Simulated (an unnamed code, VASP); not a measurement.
**One calculation of Ca3O, two programs**

INCAR

```
SYSTEM = Ca3O
  ALGO = Normal
  EDIFF = 1E-6
  EDIFFG = -0.04
  ENCUT = 600
  GGA = PE
  IBRION = 2
  ISIF = 3
  ISMEAR = 0
  LASPH = .True.
  LCHARG = .False.
  LREAL = .False.
  LWAVE = .False.
  NELM = 80
  NSW = 90
  PREC = Accurate
  SIGMA = 0.1
```

Contents of KPOINTS:

```
k-points
0
Gamma
  6 6 6
  0 0 0
```

Contents of POSCAR:

```
Ca3O
1.0
   -2.1800883744      2.1800883744      4.8698077973
    2.1800883744     -2.1800883744      4.8698077973
    2.1800883744      2.1800883744     -4.8698077973
Ca O
3 1
Direct
    0.5000000000      0.5000000000      0.0000000000
    0.2500000000      0.7500000000      0.5000000000
    0.7500000000      0.2500000000      0.5000000000
    0.0000000000      0.0000000000      0.0000000000
```

Input for the unnamed code:

```yaml
crystal:
  lattice:
    - [-2.1800883744, 2.1800883744, 4.8698077973]
    - [2.1800883744, -2.1800883744, 4.8698077973]
    - [2.1800883744, 2.1800883744, -4.8698077973]
  atoms:
    - { symbol: Ca, position: [0.5, 0.5, 0.0] }
    - { symbol: Ca, position: [0.25, 0.75, 0.5] }
    - { symbol: Ca, position: [0.75, 0.25, 0.5] }
    - { symbol: O, position: [0.0, 0.0, 0.0] }
basis:
  ecutwfc: 420
kpoints:
  mp_grid: { grid: [6, 6, 6] }
hamiltonian:
  xc: pbe
scf:
  occupations: { method: gaussian, width: 0.1 }
  lower_state_search: "off"
output:
  forces: true
  stress: true
  eigenvalues: true
relax:
  adjacent_minimum: "off"
  f_tol: 0.04
  max_steps: 70
  cell: { stress_tol: 0.4 }
```

Alike in both runs: task relaxation of cell and atoms; functional PBE; k mesh 6 × 6 × 6; occupations gaussian, width 0.1 eV; no spin polarisation.

```csv
,VASP,unnamed code
version,VASP 6.6.1,unnamed code
potentials or method,"VASP PAW PBE potentials, release 64 (Ca_sv, O), cutoff 600 eV","scalar-relativistic, plane waves, PAW"
valence electrons in the cell,36,36
```

|  | VASP | unnamed code | unnamed code less VASP |
| --- | --- | --- | --- |
| gap on the k mesh at the Fermi level, each at its own relaxed structure (eV) | none | none | - |
| relaxed volume (Å³/atom) | 27.50 | 27.46 | -0.036 |
| relaxed length of the cell vector where the two differ most in proportion (Å) | 6.604 | 6.599 | -0.0049 |

A gap of «none» marks a metal or a gap that the smearing closes.

Noted on VASP's run: the volume moved by over 15 %.

Time and hardware:

|  | unnamed code | VASP |
| --- | --- | --- |
| wall time | 33 s | not given |
| run on | 1 thread | 1 core |
| processor | Arm Neoverse V2 | AMD EPYC 9R45 (Zen 5) |
| launch command | `dft run input.yaml --threads 1 --pin off --max-ram 2560MiB --backend cpu --events-out ev --progress --plain --runs-dir out` | `mpirun -np 1 vasp_std > vasp.out` |

Each run was timed once on a shared host, so it is rough. The unnamed code's time covers its whole relaxation, of 9 steps. The unnamed code was a development build.
